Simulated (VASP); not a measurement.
# Ge (Pm-3m) in VASP: single point with PBE

Aim: the single point of Ge with PBE.

Everything below comes from runs of VASP 6.6.1. Logs are shortened: lines on timing, memory, paths and dates and some standing lists are left out, and cuts for length are marked.

## Step 1: The cell of the first run

It takes space group Pm-3m (No. 221, cubic). Conventional cell: a = 2.711 Å, b = 2.711 Å, c = 2.711 Å, α = 90.00°, β = 90.00°, γ = 90.00°. Ge (site symmetry m-3m) has 6 Ge at 2.71 Å within 3.6 Å.

This isn't the form of Ge at room conditions, which is diamond.

## Step 2: Single point, PBE

Input file INCAR:

```
SYSTEM = Ge
PREC     = Accurate       ! precision mode
ENCUT    = 500            ! plane-wave cutoff, eV
EDIFF    = 1E-6           ! SCF threshold, eV
ISMEAR   = 0              ! smearing method
SIGMA    = 0.1            ! smearing width, eV
LREAL    = .FALSE.        ! projectors in reciprocal space
LASPH    = .TRUE.         ! aspherical terms in the spheres
NELM     = 120            ! most SCF steps
ALGO     = Normal         ! electronic algorithm
ISIF     = 2              ! what is computed and relaxed
LWAVE    = .FALSE.        ! write WAVECAR
LCHARG   = .FALSE.        ! write CHGCAR
GGA      = PE             ! functional
NBANDS   = 13             ! bands
GGA_COMPAT= .FALSE.
```

Input file KPOINTS:

```
Automatic mesh
0
Gamma
  20 20 20
  0.5 0.5 0.5
```

Input file POSCAR:

```
Ge
1.0
    2.7110424272      0.0000000000      0.0000000000
    0.0000000000      2.7110424272      0.0000000000
    0.0000000000      0.0000000000      2.7110424272
Ge
1
Direct
    0.5000000000      0.5000000000      0.5000000000
```

Potentials or basis: VASP PAW PBE potentials, release 64 (Ge_d).

Started as:

```
cat potpaw_PBE.64/Ge_d/POTCAR > POTCAR
mpirun -np 1 vasp_std > vasp.out
```

OUTCAR:

```text
SYSTEM = Ge
   PREC = Accurate
   ENCUT = 500
   EDIFF = 1E-6
   ISMEAR = 0
   LREAL = .FALSE.
   LASPH = .TRUE.
   NELM = 120
   ISIF = 2
   GGA = PE

 ion  position               nearest neighbor table
   1  0.500  0.500  0.500-

  LATTYP: Found a simple cubic cell.
 ALAT       =     2.7110424272

  Lattice vectors:

 A1 = (   2.7110424272,   0.0000000000,   0.0000000000)
 A2 = (   0.0000000000,   2.7110424272,   0.0000000000)
 A3 = (   0.0000000000,   0.0000000000,   2.7110424272)

Analysis of symmetry for initial positions (statically):
=====================================================================
 Subroutine PRICEL returns:
 Original cell was already a primitive cell.

 Routine SETGRP: Setting up the symmetry group for a
 simple cubic supercell.

 Subroutine GETGRP returns: Found 48 space group operations
 (whereof 48 operations were pure point group operations)
 out of a pool of 48 trial point group operations.

The static configuration has the point symmetry O_h .

Analysis of symmetry for dynamics (positions and initial velocities):
=====================================================================
 Subroutine PRICEL returns:
 Original cell was already a primitive cell.

 Routine SETGRP: Setting up the symmetry group for a
 simple cubic supercell.

 Subroutine GETGRP returns: Found 48 space group operations
 (whereof 48 operations were pure point group operations)
 out of a pool of 48 trial point group operations.

The dynamic configuration has the point symmetry O_h .

 Subroutine INISYM returns: Found 48 space group operations
 (whereof 48 operations are pure point group operations),
 and found     1 'primitive' translations

----------------------------------------------------------------------------------------

                                     Primitive cell

  volume of cell :      19.9255

  direct lattice vectors                    reciprocal lattice vectors
     2.711042427  0.000000000  0.000000000     0.368861804  0.000000000  0.000000000
     0.000000000  2.711042427  0.000000000     0.000000000  0.368861804  0.000000000
     0.000000000  0.000000000  2.711042427     0.000000000  0.000000000  0.368861804

  length of vectors
     2.711042427  2.711042427  2.711042427     0.368861804  0.368861804  0.368861804

  position of ions in fractional coordinates (direct lattice)
     0.500000000  0.500000000  0.500000000

  ion indices of the primitive-cell ions
[... 82 lines left out ...]
   POTIM  = 0.5000    time-step for ionic-motion
   TEBEG  =    0.0;   TEEND  =   0.0 temperature during run
   PSTRESS=    0.0 pullay stress
   NELECT =      14.0000    total number of electrons
   NUPDOWN=      -1.0000    fix difference up-down
   EMIN   =  10.00;   EMAX   =-10.00  energy-range for DOS
   EFERMI =   0.00;   METHOD = LEGACY
   ISMEAR =     0;   SIGMA  =   0.10  broadening in eV -4-tet -1-fermi 0-gaus
   EFERMI_NEDOS =   21; number of points for ismear=-14 and -15
   IALGO  =     38    algorithm
   IMIX   =      4    mixing-type and parameters
     AMIX     =   0.40;   BMIX     =  1.00
     AMIX_MAG =   1.60;   BMIX_MAG =  1.00
  volume/ion in A,a.u.               =      19.93       134.46
  Fermi-wavevector in a.u.,A,eV,Ry     =   1.455396  2.750300 28.819557  2.118178
  Thomas-Fermi vector in A             =   2.572435
   LORBIT       =      0    0 simple, 1 ext, 2 COOP (PROOUT), +10 PAW based schemes
   GGA     = PE    functional components
   LHFCALC =     F    Hartree Fock is set to
   AEXX    =    0.0000 exact exchange contribution
   IVDW    =     0    specifies the selected vdW correction
   LEPSILON=     F    determine dielectric tensor
   LRPA    =     F    only Hartree local field effects (RPA)
 non-spin polarized calculation
 Gauss-broadening in eV      SIGMA  =   0.10
  energy-cutoff  :      500.00
  volume of cell :       19.93
 maximum number of plane-waves:       519
 NGX is ok and might be reduce to    20

 number of electron      13.9999969 magnetization

 Free energy of the ion-electron system (eV)
  ---------------------------------------------------
  ext. energy  EPLUGINS =         0.00000000
  ---------------------------------------------------
  free energy    TOTEN  =        -4.27535916 eV

  energy without entropy =       -4.27258119  energy(sigma->0) =       -4.27397017

 E-fermi :   5.8854     XC(G=0): -10.9075

 val. band max:        5.8525824019   @ k =   0.4250   0.4250   0.3750
 cond. band min:       5.8878742239   @ k =   0.3250   0.2750   0.2750
 fundamental gap:      0.0352918221
 Fermi energy:         5.8853791815

 k-point     1 :       0.0250    0.0250    0.0250
  band No.  band energies     occupation
      1     -18.7593      2.00000
      2     -18.7593      2.00000
      3     -18.5193      2.00000
      4     -18.5192      2.00000
      5     -18.5192      2.00000
      6      -6.7798      2.00000
      7      12.2433      0.00000
      8      12.2433      0.00000
      9      12.3680      0.00000
     10      16.2483      0.00000
     11      16.2483      0.00000
     12      18.5247      0.00000
     13      33.1074      0.00000
[... 354 lines left out ...]
  band No.  band energies     occupation
      1     -18.7309      2.00000
      2     -18.6113      2.00000
      3     -18.5769      2.00000
      4     -18.5641      2.00000
      5     -18.5241      2.00000
      6      -4.4943      2.00000
      7       3.6075      2.00000
      8      11.2380      0.00000
      9      14.3492      0.00000
     10      18.7767      0.00000
     11      19.8772      0.00000
     12      22.7691      0.00000
     13      24.3414      0.00000

 [... further k-points ...]

------------------------ aborting loop because EDIFF is reached ----------------------------------------

  FORCE on cell =-STRESS in cart. coord.  units (eV):
  Direction    XX          YY          ZZ          XY          YZ          ZX
  --------------------------------------------------------------------------------------
  -------------------------------------------------------------------------------------
  Total       -0.0202192     -0.0202192     -0.0202192      0.0000000      0.0000000     -0.0000000
  in kB       -1.6257943     -1.6257943     -1.6257943      0.0000000      0.0000000     -0.0000000
  external PRESSURE =      -1.6257943 kB  Pullay stress =       0.0000000 kB

 VOLUME and BASIS-vectors are now :
 -----------------------------------------------------------------------------
  energy-cutoff  :      500.00
  volume of cell :       19.93
      direct lattice vectors                 reciprocal lattice vectors
     2.711042427  0.000000000  0.000000000     0.368861804  0.000000000  0.000000000
     0.000000000  2.711042427  0.000000000     0.000000000  0.368861804  0.000000000
     0.000000000  0.000000000  2.711042427     0.000000000  0.000000000  0.368861804

 POSITION                                       TOTAL-FORCE (eV/Angst)
 -----------------------------------------------------------------------------------
      1.35552      1.35552      1.35552         0.000000      0.000000      0.000000
 -----------------------------------------------------------------------------------
    total drift:                               -0.000000      0.000000     -0.000000

  FREE ENERGIE OF THE ION-ELECTRON SYSTEM (eV)
  ---------------------------------------------------
  free  energy   TOTEN  =        -4.2753591569 eV

  energy  without entropy=       -4.2725811871  energy(sigma->0) =       -4.27397017
```

OSZICAR:

```text
N       E                     dE             d eps       ncg     rms          rms(c)
DAV:   1     0.647032977648E+02    0.64703E+02   -0.71069E+03  6098   0.290E+03
DAV:   2     0.150067240053E+01   -0.63203E+02   -0.60191E+02  6045   0.406E+02
DAV:   3    -0.419280104981E+01   -0.56935E+01   -0.56575E+01  6535   0.724E+01
DAV:   4    -0.427836259396E+01   -0.85562E-01   -0.85550E-01  6515   0.961E+00
DAV:   5    -0.427926365125E+01   -0.90106E-03   -0.90105E-03  6660   0.110E+00    0.137E+00
DAV:   6    -0.427584706811E+01    0.34166E-02   -0.61101E-03  7165   0.173E+00    0.785E-01
DAV:   7    -0.427535886573E+01    0.48820E-03   -0.44435E-03  6980   0.123E+00    0.778E-02
DAV:   8    -0.427536194838E+01   -0.30826E-05   -0.68096E-04  6860   0.594E-01    0.331E-02
DAV:   9    -0.427535923678E+01    0.27116E-05   -0.24258E-05  7215   0.982E-02    0.448E-03
DAV:  10    -0.427535915687E+01    0.79908E-07   -0.59477E-07  4485   0.848E-03
   1 F= -.42753592E+01 E0= -.42739702E+01  d E =-.277797E-02
```

Wall time 23 s (1 thread of Intel Xeon 8481C, shared host); peak memory 0.16 GiB.

Results:

```yaml
Free_energy: -4.2754 eV
Pressure: -0.2 GPa
Band_gap_on_the_k_mesh: zero (bands 7 and 8 overlap by 8.72 eV)
```

Levels at points of the mesh, in eV from the Fermi level:
```tsv
k point	band 4	band 5	band 6	band 7	band 8	band 9	band 10	band 11
(0.03, 0.03, 0.03)	-24.40	-24.40	-12.67	6.36	6.36	6.48	10.36	10.36
```

The gap in the log of VASP goes by the Fermi energy; the results here count the filled bands.